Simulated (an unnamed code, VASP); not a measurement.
# One calculation of Be3Cd2O3, two programs

```xyz
8
Lattice="2.7534 0.0000 0.0000 -1.3767 2.3845 0.0000 0.0000 0.0000 16.2633" Properties=species:S:1:pos:R:3 pbc="T T T"
Be    0.0000    1.5897   13.6076
Be    0.0000    0.0000    0.0000
Be    0.0000    1.5897    2.6557
Cd    1.3767    0.7948    9.7301
Cd    1.3767    0.7948    6.5332
O     0.0000    0.0000   13.5928
O     0.0000    1.5897    0.0000
O     0.0000    0.0000    2.6705
```

Alike in both runs: task single point; functional PBE; k mesh 6 × 6 × 1; occupations gaussian, width 0.1 eV; no spin polarisation.

|  | VASP | unnamed code |
| --- | --- | --- |
| version | VASP 6.6.1 | unnamed code |
| potentials or method | VASP PAW PBE potentials, release 64 (Be, Cd_sv_GW, O) | scalar-relativistic, plane waves, PAW |
| plane-wave cutoff (eV) | 700 | 420 |
| valence electrons in the cell | 64 | 64 |

The unnamed code gave:

```
gap on the k mesh at the Fermi level (eV)                     : none
pressure (GPa)                                                : 0.8
traceless stress, the component that is largest in VASP (GPa) : 0.54
rms of the force components (eV/Å)                            : 0.063
```

Estimate VASP's values.

gap on the k mesh at the Fermi level (eV): none; pressure (GPa): 0.7; traceless stress, the component that is largest in VASP (GPa): 0.41; rms of the force components (eV/Å): 0.062.

Atom by atom the forces differ by 0.001 eV/Å (rms over components). A gap of «none» marks a metal or a gap that the smearing closes.

The k mesh is coarse, so the values compare programs but aren't converged.

Cost of the runs:

- unnamed code: 2.9 s of wall time on 1 thread of an Intel Xeon at 2.7 GHz, started by `dft run input.yaml --threads 1 --pin off --max-ram 2560MiB --backend cpu --events-out ev --progress --plain --runs-dir out`.

Each time is that of a single run on a shared host, so it is rough. A run may also have computed things that aren't shown. The unnamed code was a development build.
